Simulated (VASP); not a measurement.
# CoO (Fm-3m) in VASP: a series of runs

CoO is run at these levels: PBE, PBEsol; tasks: elastic constants, vibrations by perturbation theory.

All numbers are computed with VASP 6.6.1; they aren't measurements. Logs are shortened: lines on timing, memory, paths and dates and some standing lists are left out, and cuts for length are marked.

## 1. The cell of the first run

It takes space group Fm-3m (No. 225, cubic). Conventional cell: a = 4.263 Å, b = 4.263 Å, c = 4.263 Å, α = 90.00°, β = 90.00°, γ = 90.00°. Co (site symmetry m-3m) has 6 O at 2.13 Å within 2.8 Å. O (site symmetry m-3m) has 6 Co at 2.13 Å within 2.8 Å.

## 2. Elastic constants, PBE, collinear spin, ferromagnetic start

Input file INCAR:

```
PREC = Accurate ; ENCUT = 600
EDIFF = 1E-8 ; ISMEAR = -1
SIGMA = 0.05 ; LREAL = False
LASPH = True ; NELM = 150
ALGO = Normal ; ISIF = 3
LWAVE = False ; LCHARG = False
ISPIN = 2 ; MAGMOM = 2 0
LORBIT = 11 ; LMAXMIX = 4
GGA = PE ; NBANDS = 18
IBRION = 6 ; NFREE = 2
POTIM = 0.015 ; NSW = 1
```

Input file KPOINTS:

```
regular mesh
0
Gamma
  8 8 8
```

Input file POSCAR:

```
CoO
1.0
    0.0000000000      2.1315000000      2.1315000000
    2.1315000000      0.0000000000      2.1315000000
    2.1315000000      2.1315000000      0.0000000000
Co O
1 1
Direct
    0.0000000000      0.0000000000      0.0000000000
    0.5000000000      0.5000000000      0.5000000000
```

Potentials or basis: VASP PAW PBE potentials, release 64 (Co, O).

On the command line:

```console
> cat potpaw_PBE.64/Co/POTCAR potpaw_PBE.64/O/POTCAR > POTCAR
> mpirun -np 1 vasp_std > vasp.out
```

OUTCAR:

```text
PREC = Accurate
   ENCUT = 600
   EDIFF = 1E-8
   ISMEAR = -1
   LREAL = False
   LASPH = True
   NELM = 150
   ISIF = 3
   ISPIN = 2
   LORBIT = 11
   GGA = PE
   IBRION = 6
   NFREE = 2
   POTIM = 0.015
   NSW = 1

 ion  position               nearest neighbor table
   1  0.000  0.000  0.000-   2 2.13   2 2.13   2 2.13   2 2.13   2 2.13   2 2.13
   2  0.500  0.500  0.500-   1 2.13   1 2.13   1 2.13   1 2.13   1 2.13   1 2.13

  LATTYP: Found a face centered cubic cell.
 ALAT       =     4.2630000000

  Lattice vectors:

 A1 = (   0.0000000000,   2.1315000000,   2.1315000000)
 A2 = (   2.1315000000,   0.0000000000,   2.1315000000)
 A3 = (   2.1315000000,   2.1315000000,   0.0000000000)

Analysis of symmetry for initial positions (statically):
=====================================================================
 Subroutine PRICEL returns:
 Original cell was already a primitive cell.

 Routine SETGRP: Setting up the symmetry group for a
 face centered cubic supercell.

 Subroutine GETGRP returns: Found 48 space group operations
 (whereof 48 operations were pure point group operations)
 out of a pool of 48 trial point group operations.

The static configuration has the point symmetry O_h .

Analysis of symmetry for dynamics (positions and initial velocities):
=====================================================================
 Subroutine PRICEL returns:
 Original cell was already a primitive cell.

 Routine SETGRP: Setting up the symmetry group for a
 face centered cubic supercell.

 Subroutine GETGRP returns: Found 48 space group operations
 (whereof 48 operations were pure point group operations)
 out of a pool of 48 trial point group operations.

The dynamic configuration has the point symmetry O_h .

Analysis of structural, dynamic, and magnetic symmetry:
=====================================================================
 Subroutine PRICEL returns:
 Original cell was already a primitive cell.

[... 858 lines left out ...]
     18      37.0185      0.00000

 [... further k-points ...]

 spin component 2

 k-point     1 :       0.0000    0.0000    0.0000
  band No.  band energies     occupation
      1     -11.8120      1.00000
      2       5.3009      1.00000
      3       5.3025      1.00000
      4       5.3025      1.00000
      5       6.7787      1.00000
      6       6.7819      1.00000
[... 524 lines left out ...]
  FREE ENERGIE OF THE ION-ELECTRON SYSTEM (eV)
  ---------------------------------------------------
  free  energy   TOTEN  =       -13.0652501370 eV

  energy  without entropy=      -13.0296420127  energy(sigma->0) =      -13.04744607

 INTERNAL STRAIN TENSORS FROM STRAINED CELLS
 ============================================

 INTERNAL STRAIN TENSOR FOR ION    1 for displacements in x,y,z  (eV/Angst):
          X           Y           Z          XY          YZ          ZX
  --------------------------------------------------------------------------------
  x     0.00000     0.00000     0.00000    -0.00000     0.00000     0.00000
  y     0.00000     0.00000     0.00000     0.00000     0.00000    -0.00000
  z    -0.00000     0.00000     0.00000    -0.00000    -0.00000     0.00000

 INTERNAL STRAIN TENSORS FROM DISPLACED ATOMS
 ============================================

 INTERNAL STRAIN TENSOR FOR ION    1 for displacements in x,y,z  (eV/Angst):
          X           Y           Z          XY          YZ          ZX
  --------------------------------------------------------------------------------
  x     0.00000     0.00000     0.00000     0.00000     0.00000     0.00000
  y     0.00000     0.00000     0.00000     0.00000     0.00000     0.00000
  z     0.00000     0.00000     0.00000     0.00000     0.00000     0.00000

 INTERNAL STRAIN TENSOR FOR ION    2 for displacements in x,y,z  (eV/Angst):
          X           Y           Z          XY          YZ          ZX
  --------------------------------------------------------------------------------
  x     0.00000     0.00000     0.00000     0.00000     0.00000     0.00000
  y     0.00000     0.00000     0.00000     0.00000     0.00000     0.00000
  z     0.00000     0.00000     0.00000     0.00000     0.00000     0.00000

 Eigenvectors and eigenvalues of the dynamical matrix
 ----------------------------------------------------

   1 f  =    4.826515 THz    30.325888 2PiTHz  160.995208 cm-1    19.960853 meV
             X         Y         Z           dx          dy          dz
      0.000000  0.000000  0.000000     0.000000    0.463103    0.000000
      2.131500  2.131500  2.131500     0.000000   -0.886305    0.000000
[... 21 lines left out ...]
   6 f/i=    0.005532 THz     0.034762 2PiTHz    0.184544 cm-1     0.022881 meV
             X         Y         Z           dx          dy          dz
      0.000000  0.000000  0.000000     0.000000    0.000000    0.886305
      2.131500  2.131500  2.131500     0.000000    0.000000    0.463103

--------------------------------------------------------------------------------------------------------

 ELASTIC MODULI CONTR FROM IONIC RELAXATION (kBar)
 Direction    XX          YY          ZZ          XY          YZ          ZX
 --------------------------------------------------------------------------------
 XX           0.0000      0.0000      0.0000      0.0000      0.0000      0.0000
 YY           0.0000      0.0000      0.0000      0.0000      0.0000      0.0000
 ZZ           0.0000      0.0000      0.0000      0.0000      0.0000      0.0000
 XY           0.0000      0.0000      0.0000      0.0000      0.0000      0.0000
 YZ           0.0000      0.0000      0.0000      0.0000      0.0000      0.0000
 ZX           0.0000      0.0000      0.0000      0.0000      0.0000      0.0000
 --------------------------------------------------------------------------------

 TOTAL ELASTIC MODULI (kBar)
 Direction    XX          YY          ZZ          XY          YZ          ZX
 --------------------------------------------------------------------------------
 XX        1699.6970   1613.0593   1613.0593      0.0000      0.0000      0.0000
 YY        1613.0593   1699.6970   1613.0593      0.0000      0.0000     -0.0000
 ZZ        1613.0593   1613.0593   1699.6970     -0.0000      0.0000      0.0000
 XY           0.0000      0.0000     -0.0000   -203.0801      0.0000     -0.0000
 YZ           0.0000      0.0000      0.0000      0.0000   -203.0801      0.0000
 ZX           0.0000     -0.0000      0.0000     -0.0000      0.0000   -203.0801
 --------------------------------------------------------------------------------

 total charge

# of ion       s       p       d       tot
------------------------------------------
    1        0.293   0.354   7.145   7.792
    2        1.553   3.423   0.000   4.975
--------------------------------------------------
tot          1.846   3.777   7.145  12.767

 magnetization (x)

# of ion       s       p       d       tot
------------------------------------------
    1        0.020   0.018   2.499   2.537
    2        0.028   0.259   0.000   0.287
--------------------------------------------------
tot          0.049   0.277   2.499   2.824
```

OSZICAR:

```text
N       E                     dE             d eps       ncg     rms          rms(c)
DAV:   1     0.850456948297E+02    0.85046E+02   -0.72222E+03  2168   0.106E+03
DAV:   2    -0.971655334648E+01   -0.94762E+02   -0.81452E+02  2192   0.236E+02
DAV:   3    -0.154007239972E+02   -0.56842E+01   -0.54096E+01  2450   0.603E+01
[... 322 lines left out ...]
DAV:   7    -0.130652501185E+02   -0.23866E-06   -0.15371E-06  5058   0.126E-02    0.352E-03
DAV:   8    -0.130652500410E+02    0.77515E-07   -0.18258E-07  5096   0.451E-03    0.193E-03
DAV:   9    -0.130652500811E+02   -0.40108E-07   -0.75764E-07  5116   0.493E-03    0.287E-03
DAV:  10    -0.130652501448E+02   -0.63704E-07   -0.85200E-08  4210   0.395E-03    0.241E-03
DAV:  11    -0.130652501370E+02    0.77453E-08   -0.47215E-08  5154   0.491E-03
  17 F= -.13065250E+02 E0= -.13047446E+02  d E =-.356081E-01  mag=     2.8754
```

Run time: 21 min. Hardware: 1 thread of AMD EPYC 7R13 (Zen 3), shared host; peak memory 0.28 GiB.

Results:

| Item | Value |
| --- | --- |
| Net moment | 2.88 μB per cell |
| Site moments | Co +2.54; O +0.29 μB |
| Valence electrons inside the program's atomic spheres | Co 7.79; O 4.97 |
| Elastic constants C11, C12, C44 | 167, 158, -20 GPa |
| Voigt bulk modulus | 161 GPa |
| Highest phonon frequency at Γ, LO-TO splitting left out | 161 cm⁻¹ |

Phonon frequencies in cm⁻¹ (negative: imaginary):
```tsv
q point	frequencies
(0.000, 0.000, 0.000)	0 0 0 161 161 161
```

Elastic tensor in Voigt notation (GPa, in the Cartesian axes of the cell as first typed):
```
167 158 158   0   0   0
158 167 158   0   0   0
158 158 167   0   0   0
  0   0   0 -20   0   0
  0   0   0   0 -20   0
  0   0   0   0   0 -20
```

Clamped-ion elastic tensor (GPa):
```
167 158 158   0   0   0
158 167 158   0   0   0
158 158 167   0   0   0
  0   0   0 -20   0   0
  0   0   0   0 -20   0
  0   0   0   0   0 -20
```

On the elastic constants: the cell is under a tension of 2.9 GPa (a pressure of −2.9 GPa), the mean of the first three numbers on OUTCAR's first "in kB" line. That line isn't among those quoted here. With IBRION = 6, VASP's tables follow a convention in which the nine constants of the upper-left block (C11, C12, …, C33) lack the cell's pressure, while stability, moduli and sound speeds follow from the slopes of stress against strain, which include it. So 2.9 GPa was taken from those nine, and the others, such as C44, are unchanged. That makes C11 167 GPa in place of 170, and the Voigt bulk modulus 161 GPa in place of 164. The table in the OUTCAR excerpt is as VASP printed it.

Caveat: the cell is under stress, which shifts elastic constants; the elastic tensor has a negative eigenvalue, so either the cell is unstable as it stands or the mesh is too thin; a cell with one magnetic atom can't hold antiferromagnetic order, which such compounds often take.

## 3. Vibrations by perturbation theory, PBEsol, collinear spin, ferromagnetic start

Input file INCAR:

```
SYSTEM = CoO
PREC = Accurate ; ENCUT = 700
EDIFF = 1E-8 ; ISMEAR = -1
SIGMA = 0.05 ; LREAL = .False.
LASPH = .True. ; NELM = 200
ALGO = Normal ; ISIF = 2
LWAVE = .False. ; LCHARG = .False.
ISPIN = 2 ; MAGMOM = 2 0
LORBIT = 11 ; LMAXMIX = 4
GGA = PS ; NBANDS = 22
IBRION = 8 ; NSW = 1
GGA_COMPAT = .False.
```

Input file KPOINTS:

```
Automatic mesh
0
Gamma
  8 8 8
  0 0 0
```

POSCAR is that of step 2.

Potentials or basis: VASP PAW PBE potentials, release 64 (Co_sv, O).

On the command line:

```console
> cat potpaw_PBE.64/Co_sv/POTCAR potpaw_PBE.64/O/POTCAR > POTCAR
> mpirun -np 1 vasp_std > vasp.out
```

OUTCAR:

```text
SYSTEM = CoO
   PREC = Accurate
   ENCUT = 700
   EDIFF = 1E-8
   ISMEAR = -1
   LREAL = .False.
   LASPH = .True.
   NELM = 200
   ISIF = 2
   ISPIN = 2
   LORBIT = 11
   GGA = PS
   IBRION = 8
   NSW = 1

 ion  position               nearest neighbor table
   1  0.000  0.000  0.000-   2 2.13   2 2.13   2 2.13   2 2.13   2 2.13   2 2.13
   2  0.500  0.500  0.500-   1 2.13   1 2.13   1 2.13   1 2.13   1 2.13   1 2.13

  LATTYP: Found a face centered cubic cell.
 ALAT       =     4.2630000000

  Lattice vectors:

 A1 = (   0.0000000000,   2.1315000000,   2.1315000000)
 A2 = (   2.1315000000,   0.0000000000,   2.1315000000)
 A3 = (   2.1315000000,   2.1315000000,   0.0000000000)

Analysis of symmetry for initial positions (statically):
=====================================================================
 Subroutine PRICEL returns:
 Original cell was already a primitive cell.

 Routine SETGRP: Setting up the symmetry group for a
 face centered cubic supercell.

 Subroutine GETGRP returns: Found 48 space group operations
 (whereof 48 operations were pure point group operations)
 out of a pool of 48 trial point group operations.

The static configuration has the point symmetry O_h .

Analysis of symmetry for dynamics (positions and initial velocities):
=====================================================================
 Subroutine PRICEL returns:
 Original cell was already a primitive cell.

 Routine SETGRP: Setting up the symmetry group for a
 face centered cubic supercell.

 Subroutine GETGRP returns: Found 48 space group operations
 (whereof 48 operations were pure point group operations)
 out of a pool of 48 trial point group operations.

The dynamic configuration has the point symmetry O_h .

Analysis of structural, dynamic, and magnetic symmetry:
=====================================================================
 Subroutine PRICEL returns:
 Original cell was already a primitive cell.

 Routine SETGRP: Setting up the symmetry group for a
 face centered cubic supercell.

 Subroutine GETGRP returns: Found 48 space group operations
 (whereof 48 operations were pure point group operations)
 out of a pool of 48 trial point group operations.

The overall configuration has the point symmetry O_h .

 Subroutine INISYM returns: Found 48 space group operations
 (whereof 48 operations are pure point group operations),
 and found     1 'primitive' translations

----------------------------------------------------------------------------------------

                                     Primitive cell

  volume of cell :      19.3681

  direct lattice vectors                    reciprocal lattice vectors
     0.000000000  2.131500000  2.131500000    -0.234576589  0.234576589  0.234576589
     2.131500000  0.000000000  2.131500000     0.234576589 -0.234576589  0.234576589
     2.131500000  2.131500000  0.000000000     0.234576589  0.234576589 -0.234576589

  length of vectors
     3.014396208  3.014396208  3.014396208     0.406298571  0.406298571  0.406298571

[... 1350 lines left out ...]
  -------------------------------------------------------------------------------------
  Total       -1.4515388     -1.4515388     -1.4515388     -0.0000000     -0.0000000      0.0000000
  in kB     -120.0751728   -120.0751728   -120.0751728     -0.0000000     -0.0000000      0.0000000
  external PRESSURE =    -120.0751728 kB  Pullay stress =       0.0000000 kB

 VOLUME and BASIS-vectors are now :
 -----------------------------------------------------------------------------
  energy-cutoff  :      700.00
  volume of cell :       19.37
      direct lattice vectors                 reciprocal lattice vectors
     0.000000000  2.131500000  2.131500000    -0.234576589  0.234576589  0.234576589
     2.131500000  0.000000000  2.131500000     0.234576589 -0.234576589  0.234576589
     2.131500000  2.131500000  0.000000000     0.234576589  0.234576589 -0.234576589

 POSITION                                       TOTAL-FORCE (eV/Angst)
 -----------------------------------------------------------------------------------
      0.00000      0.00000      0.00000         0.000000      0.000000     -0.000000
      2.13150      2.13150      2.13150        -0.000000     -0.000000      0.000000
 -----------------------------------------------------------------------------------
    total drift:                                0.000000      0.000000      0.000000

  FREE ENERGIE OF THE ION-ELECTRON SYSTEM (eV)
  ---------------------------------------------------
  free  energy   TOTEN  =       -14.0388604172 eV

  energy  without entropy=      -14.0049582429  energy(sigma->0) =      -14.02190933

[... ionic steps 2 to 3 ...]

--------------------------------------- Ionic step        4  -------------------------------------------

------------------------ aborting loop because EDIFF is reached ----------------------------------------

[... ionic steps 5 to 6 ...]

--------------------------------------- Ionic step        7  -------------------------------------------

 Free energy of the ion-electron system (eV)
  ---------------------------------------------------
  ---------------------------------------------------
  free energy    TOTEN  =        -0.35604586 eV

  energy without entropy =       -0.35604587

------------------------ aborting loop because EDIFF is reached ----------------------------------------

 INTERNAL STRAIN TENSOR  FOR ION    2  DIRECTION 1   (eV/Angst):
 -----------------------------------------------------------------------------
    -0.02914 -0.00000  0.00000
    -0.00000  0.01888  0.00000
     0.00000  0.00000  0.01888

 INTERNAL STRAIN TENSOR FOR ION    2 for displacements in x,y,z  (eV/Angst):
          X           Y           Z          XY          YZ          ZX
  --------------------------------------------------------------------------------
  x     0.00000     0.00000     0.00000     0.00000     0.00000     0.00000
  y     0.00000     0.00000     0.00000     0.00000     0.00000     0.00000
  z     0.00000     0.00000     0.00000     0.00000     0.00000     0.00000

 SECOND DERIVATIVES (NOT SYMMETRIZED)
 ------------------------------------
               1X          1Y          1Z          2X          2Y          2Z
  1X    -0.177966    0.000000    0.000000    0.177966    0.000000    0.000000
  1Y     0.000000   -0.177966    0.000000    0.000000    0.177966    0.000000
  1Z     0.000000    0.000000   -0.177966    0.000000    0.000000    0.177966
  2X     0.059799    0.000000    0.000000   -0.059799    0.000000    0.000000
  2Y     0.000000    0.059799    0.000000    0.000000   -0.059799    0.000000
  2Z     0.000000    0.000000    0.059799    0.000000    0.000000   -0.059799

 Eigenvectors and eigenvalues of the dynamical matrix
 ----------------------------------------------------

   1 f  =    1.332659 THz     8.373345 2PiTHz   44.452726 cm-1     5.511433 meV
             X         Y         Z           dx          dy          dz
      0.000000  0.000000  0.000000     0.000000    0.673690    0.000000
      2.131500  2.131500  2.131500     0.000000   -0.739014    0.000000
[... 21 lines left out ...]
   6 f/i=    0.352867 THz     2.217130 2PiTHz   11.770384 cm-1     1.459341 meV
             X         Y         Z           dx          dy          dz
      0.000000  0.000000  0.000000     0.000000    0.084977    0.734112
      2.131500  2.131500  2.131500     0.000000    0.077465    0.669222

--------------------------------------------------------------------------------------------------------

 ELASTIC MODULI CONTR FROM IONIC RELAXATION (kBar)
 Direction    XX          YY          ZZ          XY          YZ          ZX
 --------------------------------------------------------------------------------
 XX           0.0000      0.0000      0.0000      0.0000      0.0000      0.0000
 YY           0.0000      0.0000      0.0000      0.0000      0.0000      0.0000
 ZZ           0.0000      0.0000      0.0000      0.0000      0.0000      0.0000
 XY           0.0000      0.0000      0.0000      0.0000      0.0000      0.0000
 YZ           0.0000      0.0000      0.0000      0.0000      0.0000      0.0000
 ZX           0.0000      0.0000      0.0000      0.0000      0.0000      0.0000
 --------------------------------------------------------------------------------

 total charge

# of ion       s       p       d       tot
------------------------------------------
    1        2.143   6.062   6.665  14.869
    2        1.546   3.403   0.000   4.948
--------------------------------------------------
tot          3.689   9.465   6.665  19.818

 magnetization (x)

# of ion       s       p       d       tot
------------------------------------------
    1        0.013   0.010   2.489   2.513
    2        0.029   0.279   0.000   0.308
--------------------------------------------------
tot          0.042   0.288   2.489   2.820
```

OSZICAR:

```text
N       E                     dE             d eps       ncg     rms          rms(c)
DAV:   1     0.270892140149E+03    0.27089E+03   -0.14386E+04  3324   0.296E+03
DAV:   2    -0.384214909119E+01   -0.27473E+03   -0.26040E+03  3848   0.715E+02
DAV:   3    -0.163901228590E+02   -0.12548E+02   -0.12355E+02  3654   0.129E+02
DAV:   4    -0.165137198448E+02   -0.12360E+00   -0.12355E+00  3072   0.112E+01
[... 66 lines left out ...]
RMM:  12    -0.356046381325E+00    0.13053E-05    0.26634E-08 12807   0.539E-04    0.776E-05
RMM:  13    -0.356046021417E+00    0.35991E-06    0.25436E-08 12493   0.233E-04    0.231E-05
RMM:  14    -0.356045901736E+00    0.11968E-06    0.27348E-08 12444   0.125E-04    0.133E-05
RMM:  15    -0.356045862575E+00    0.39160E-07    0.26780E-08 12921   0.793E-05    0.512E-06
RMM:  16    -0.356045855859E+00    0.67162E-08    0.26775E-08 13194   0.548E-05    0.930E-07
 Linear response finished
```

Run time: 13 min. Hardware: 1 thread of AMD EPYC 7R43 (Zen 3), shared host; peak memory 0.27 GiB.

What came out:

```
Net moment                                              : 2.93 μB per cell
Site moments                                            : Co +2.51; O +0.31 μB
Valence electrons inside the program's atomic spheres   : Co 14.87; O 4.95
Highest phonon frequency at Γ, LO-TO splitting left out : 44 cm⁻¹
```

Phonon frequencies in cm⁻¹ (negative: imaginary):
```tsv
q point	frequencies
(0.000, 0.000, 0.000)	-12 -12 -12 44 44 44
```

Caveat: the cell stands under pressure or tension, which shifts response properties; some modes are imaginary; the PAW data sets were made with another functional, which shifts forces and pressure a little; a cell with one magnetic atom can't hold antiferromagnetic order, which such compounds often take.
